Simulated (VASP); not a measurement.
Input of a VASP 6.6.1 run:

INCAR

```
SYSTEM = W
PREC = Accurate
ENCUT = 500
EDIFF = 1E-6
ISMEAR = -1
SIGMA = 0.05
LREAL = .False.
LASPH = .True.
NELM = 120
ALGO = Normal
ISIF = 2
LWAVE = .False.
LCHARG = .False.
NBANDS = 13
GGA_COMPAT = .False.
```

File KPOINTS:

```
regular mesh
0
Gamma
  14 14 14
  0 0 0
```

File POSCAR:

```
W
1.0
    0.0000000000      2.0300000000      2.0503000000
    2.0300000000      0.0000000000      2.0503000000
    2.0300000000      2.0300000000      0.0000000000
W
1
Direct
    0.0000000000      0.0000000000      0.0000000000
```

Potentials or basis: VASP PAW LDA potentials, release 64 (W_sv).

Launch:

```sh
$ cat potpaw_LDA.64/W_sv/POTCAR > POTCAR
$ mpirun -np 1 vasp_std > vasp.out
```

Task: What does it give for the pressure?

Result: -18.8 GPa.

Task: What does it give for the band gap on the k mesh?

Result: Zero (bands 7 and 8 overlap by 3.61 eV).

Stress tensor (GPa, compression positive):
```
-19.73   0.00   0.00
  0.00 -19.73   0.00
  0.00   0.00 -16.80
```

Caveat: the cell differs from its parent crystal (zz strain of +1 %); the cell stands under tension; spin-orbit coupling is left out, which moves the levels of the heavy elements.

Run time: the LDA single point behind this took 26 s of wall time on one MPI rank of Intel Xeon (Emerald Rapids). The host was shared with other jobs, which can slow a run.
